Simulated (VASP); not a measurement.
# AgB2 (P6/mmm) in VASP: notebook, part 2 of 2

VASP 6.6.1.

## (3) Relaxation of shape and atoms at fixed volume, PBE+D4

This run uses another cell than the first one, of 8.42 Å³/atom.

The input, INCAR:

```
PREC     = Accurate       # precision mode
ENCUT    = 600            # plane-wave cutoff, eV
EDIFF    = 1E-6           # SCF threshold, eV
ISMEAR   = 0              # smearing method
SIGMA    = 0.05           # smearing width, eV
LREAL    = F              # projectors in reciprocal space
LASPH    = T              # aspherical terms in the spheres
NELM     = 100            # most SCF steps
ALGO     = Normal         # electronic algorithm
ISIF     = 4              # what is computed and relaxed
LWAVE    = F              # write WAVECAR
LCHARG   = F              # write CHGCAR
GGA      = PE             # functional
IVDW     = 13             # dispersion correction
IBRION   = 2              # ionic algorithm
NSW      = 60             # ionic steps
EDIFFG   = -0.02          # ionic threshold
```

The input, KPOINTS:

```
Automatic mesh
0
Gamma
  10 10 8
```

The input, POSCAR:

```
AgB2
1.0
    2.8442575057      0.0000000000      0.0000000000
   -1.4221287528      2.4631992548      0.0000000000
    0.0000000000      0.0000000000      3.6045386006
Ag B
1 2
Direct
    0.0000000000      0.0000000000      0.0000000000
    0.3333333333      0.6666666667      0.5000000000
    0.6666666667      0.3333333333      0.5000000000
```

Potentials or basis: VASP PAW PBE potentials, release 64 (Ag, B).

Command:

```bash
$ cat potpaw_PBE.64/Ag/POTCAR potpaw_PBE.64/B/POTCAR > POTCAR
$ mpirun -np 1 vasp_std > vasp.out
```

Run time: 16 s. Hardware: 1 thread of Intel Xeon 8481C, shared host; peak memory 0.16 GiB.

The run converged. Its results:

```
Free energy                : -14.9910 eV
Energy gained by relaxing  : 0.2 meV/atom
Ionic steps                : 2
Pressure after relaxing    : 49.3 GPa
Band gap on the k mesh     : zero (an odd number of electrons rules out a gap without spin polarisation)
Dispersion energy per atom : -0.476 eV
```

Stress tensor (GPa, compression positive):
```
49.44  0.00  0.00
 0.00 49.44  0.00
 0.00  0.00 48.93
```

Step by step:
```tsv
step	energy change (eV)	largest force (eV/Å)	pressure (GPa)	volume (Å³)
1	0.0000	0.0000	49.50	25.25
2	-0.0006	0.0000	49.27	25.25
```

Final structure:
```
Ag B
1.0
     2.84886    0.00000    0.00000
    -1.42443    2.46719    0.00000
     0.00000    0.00000    3.59289
Ag B
1 2
Direct
  0.00000 0.00000 0.00000
  0.33333 0.66667 0.50000
  0.66667 0.33333 0.50000
```

Levels at points of the mesh, in eV from the Fermi level:
| k point | band 6 | band 7 | band 8 | band 9 | band 10 | band 11 |
| --- | --- | --- | --- | --- | --- | --- |
| (0.00, 0.00, 0.00) | -4.64 | -4.63 | 1.31 | 1.31 | 3.31 | 7.49 |
| (0.50, 0.00, 0.00) | -3.87 | -2.76 | -2.59 | 2.38 | 3.91 | 4.73 |
| (0.00, 0.00, 0.50) | -4.97 | -4.97 | 0.60 | 0.60 | 8.94 | 9.64 |
| (0.50, 0.00, 0.50) | -3.96 | -3.85 | -2.03 | -0.07 | 1.54 | 6.79 |

Caveat: an odd number of electrons without spin polarisation forces a metal; a magnetic or distorted state may lie lower.

## (4) Single point, revPBE (10.95 Å³/atom)

This run uses another cell than the first one, of 10.95 Å³/atom.

The input, INCAR:

```
SYSTEM = AgB2
ALGO = Normal
EDIFF = 1E-7
ENCUT = 520
GGA = RE
ISIF = 2
ISMEAR = 0
LASPH = .True.
LCHARG = .False.
LREAL = .False.
LWAVE = .False.
NBANDS = 16
NELM = 80
PREC = Accurate
SIGMA = 0.05
```

The input, KPOINTS:

```
k-points
0
Gamma
  10 10 8
  0 0 0
```

The input, POSCAR:

```
AgB2
1.0
    3.0319990007      0.0000000000      0.0000000000
   -1.5159995004      2.6257881589      0.0000000000
    0.0000000000      0.0000000000      4.1254043568
Ag B
1 2
Direct
    0.0000000000      0.0000000000      0.0000000000
    0.3333333333      0.6666666667      0.5000000000
    0.6666666667      0.3333333333      0.5000000000
```

Command:

```bash
$ cat potpaw_PBE.64/Ag/POTCAR potpaw_PBE.64/B/POTCAR > POTCAR
$ mpirun -np 1 vasp_std > vasp.out
```

Run time: 11 s. Hardware: 1 thread of Intel Xeon 8481C, shared host; peak memory 0.17 GiB.

The run converged. Its results:

| Item | Value |
| --- | --- |
| Free energy | -13.7030 eV |
| Pressure | 0.0 GPa |
| Band gap on the k mesh | zero (an odd number of electrons rules out a gap without spin polarisation) |

Levels at points of the mesh, in eV from the Fermi level:
```csv
k point,band 5,band 6,band 7,band 8,band 9,band 10,band 11,band 12
"(0.00, 0.00, 0.00)",-3.76,-3.76,-3.72,1.08,1.27,1.27,7.57,7.57
"(0.50, 0.00, 0.00)",-4.02,-3.23,-2.66,-1.60,2.51,2.80,3.86,5.78
"(0.00, 0.00, 0.50)",-4.56,-3.87,-3.87,1.00,1.00,7.17,8.63,8.63
"(0.50, 0.00, 0.50)",-3.91,-3.23,-2.74,-2.40,-0.40,1.39,6.39,9.16
```

Caveat: the PAW data sets were made with another functional, which shifts forces and pressure a little; an odd number of electrons without spin polarisation forces a metal; a magnetic or distorted state may lie lower.

## (5) Relaxation of shape and atoms at fixed volume, BLYP+D3(BJ)

This run uses another cell than the first one, of 8.42 Å³/atom.

The input, INCAR:

```
  PREC = Accurate
  ENCUT = 600
  EDIFF = 1E-6
  ISMEAR = 0
  SIGMA = 0.05
  LREAL = F
  LASPH = T
  NELM = 80
  ALGO = Normal
  ISIF = 4
  LWAVE = F
  LCHARG = F
  GGA = B5
  ALDAX = 1.0
  AGGAX = 1.0
  AGGAC = 1.0
  ALDAC = 0.0
  IVDW = 12
  VDW_S6 = 1.0
  VDW_S8 = 2.6996
  VDW_A1 = 0.4298
  VDW_A2 = 4.2359
  IBRION = 2
  NSW = 60
  EDIFFG = -0.02
```

The input, KPOINTS:

```
regular mesh
0
Gamma
  10 10 8
```

The input, POSCAR:

```
AgB2
1.0
    2.8442575057      0.0000000000      0.0000000000
   -1.4221287528      2.4631992548      0.0000000000
    0.0000000000      0.0000000000      3.6045386006
Ag B
1 2
Direct
    0.0000000000      0.0000000000      0.0000000000
    0.3333333333      0.6666666667      0.5000000000
    0.6666666667      0.3333333333      0.5000000000
```

Command:

```bash
$ cat potpaw_PBE.64/Ag/POTCAR potpaw_PBE.64/B/POTCAR > POTCAR
$ mpirun -np 1 vasp_std > vasp.out
```

It took 52 s on 1 thread of Intel Xeon 8481C, shared host; peak memory 0.18 GiB.

Results (log left out):

```yaml
Free_energy: -13.9456 eV
Energy_gained_by_relaxing: 2.8 meV/atom
Ionic_steps: 3
Pressure_after_relaxing: 51.7 GPa
Band_gap_on_the_k_mesh: zero (an odd number of electrons rules out a gap without spin polarisation)
Dispersion_energy_per_atom: -0.909 eV
```

Stress tensor (GPa, compression positive):
```
51.75  0.00  0.00
 0.00 51.75  0.00
 0.00  0.00 51.60
```

The path:
```tsv
step	energy change (eV)	largest force (eV/Å)	pressure (GPa)	volume (Å³)
1	0.0000	0.0000	50.60	25.25
2	-0.0075	0.0000	51.33	25.25
3	-0.0083	0.0000	51.70	25.25
```

Final structure:
```
CELL_PARAMETERS angstrom
2.82145 0.00000 0.00000
-1.41073 2.44345 0.00000
0.00000 0.00000 3.66304
ATOMIC_POSITIONS crystal
Ag 0.00000 0.00000 0.00000
B 0.33333 0.66667 0.50000
B 0.66667 0.33333 0.50000
```

Levels at points of the mesh, in eV from the Fermi level:
```
           k point  band 5  band 6  band 7  band 8  band 9  band 10  band 11  band 12
(0.00, 0.00, 0.00)   -4.61   -4.61   -4.61    1.28    1.28     2.89     8.02     8.02
(0.50, 0.00, 0.00)   -5.01   -3.82   -2.76   -2.44    2.54     3.91     4.65     7.77
(0.00, 0.00, 0.50)   -5.77   -4.88   -4.88    0.68    0.68     9.60     9.93     9.93
(0.50, 0.00, 0.50)   -4.71   -3.81   -3.59   -2.25   -0.22     1.77     7.42    11.30
```

Caveat: the PAW data sets were made with another functional, which shifts forces and pressure a little; an odd number of electrons without spin polarisation forces a metal; a magnetic or distorted state may lie lower.

## (6) The runs side by side

```tsv
task	level	cell	cutoff (eV)	gap on the mesh (eV)	pressure (GPa)
relaxation of shape and atoms at fixed volume	PBE+D4	relaxed from a = 2.960, b = 2.960, c = 3.728 Å, angles 90.0, 90.0, 120.0°, 3 atoms	600	none	16.3
relaxation of shape and atoms at fixed volume	PBE+D4	relaxed from a = 2.844, b = 2.844, c = 3.605 Å, angles 90.0, 90.0, 120.0°, 3 atoms	600	none	49.3
single point	revPBE	a = 3.032, b = 3.032, c = 4.125 Å, angles 90.0, 90.0, 120.0°, 3 atoms	520	none	0.0
relaxation of shape and atoms at fixed volume	BLYP+D3(BJ)	relaxed from a = 2.844, b = 2.844, c = 3.605 Å, angles 90.0, 90.0, 120.0°, 3 atoms	600	none	51.7
```

Alike in all rows: potentials or basis VASP PAW PBE potentials, release 64 (Ag, B); no spin polarisation; k mesh 10 × 10 × 8; smearing gaussian 0.05 eV.

Caveats: an odd number of electrons without spin polarisation forces a metal; a magnetic or distorted state may lie lower; the PAW data sets were made with another functional, which shifts forces and pressure a little (at least some runs).

Absolute energies hang on the potentials; compare differences alone.
